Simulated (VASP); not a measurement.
**Mo2N: single point with PBE+D3(BJ)**

The system is Mo2N, a slab with vacuum.

```
Mo N
1.0
     2.77167    0.00000    0.00000
    -1.38584    2.40034    0.00000
     0.00000    0.00000   23.14175
Mo N
4 2
Direct
  0.33333 0.66667 0.31635
  0.66667 0.33333 0.19445
  0.00000 0.16667 0.60461
  0.33333 0.83333 0.48272
  0.00000 0.00000 0.25540
  0.66667 0.50000 0.54366
```

This cell differs from its parent crystal: layers slid over each other.

| Property | Result |
| --- | --- |
| Program | VASP 6.6.1 |
| Task | single point |
| Functional | PBE |
| Dispersion | D3(BJ) |
| Potentials or basis | VASP PAW PBE potentials, release 64 (Mo_sv, N) |
| Cutoff | 520 eV |
| k mesh | 12 × 12 × 1 |
| Occupations | gaussian, width 0.1 eV |
| Spin | no spin polarisation |

| Quantity | Value |
| --- | --- |
| Largest force | 0.887 eV/Å |
| Band gap on the k mesh | zero (bands 33 and 34 overlap by 1.44 eV) |
| Dispersion energy per atom | -0.394 eV |

Forces on the atoms (eV/Å):
```
Mo   0.059 -0.076  0.882
Mo  -0.002 -0.001 -0.012
Mo   0.002  0.001  0.012
Mo  -0.059  0.076 -0.882
N    0.007 -0.024  0.030
N   -0.007  0.024 -0.030
```

Levels at points of the mesh, in eV from the Fermi level:
```csv
k point,band 28,band 29,band 30,band 31,band 32,band 33,band 34,band 35,band 36,band 37
"(0.00, 0.00, 0.00)",-1.17,-1.17,-1.17,-1.17,-0.96,-0.96,-0.59,-0.56,0.45,0.45
"(0.50, 0.00, 0.00)",-2.02,-1.02,-0.59,0.24,0.58,0.68,1.01,1.04,1.29,2.03
"(0.00, 0.50, 0.00)",-2.02,-1.00,-0.64,0.24,0.47,0.85,1.00,1.06,1.27,2.04
"(0.50, 0.50, 0.00)",-2.04,-1.01,-0.62,0.26,0.43,0.84,1.00,1.05,1.29,2.10
```

Wall time 24 min on 1 thread of Oxide Virtual Turin-like Processor, with other jobs on the host, peak memory 0.52 GiB.

Caveat: the cell differs from its parent crystal (layers slid over each other).
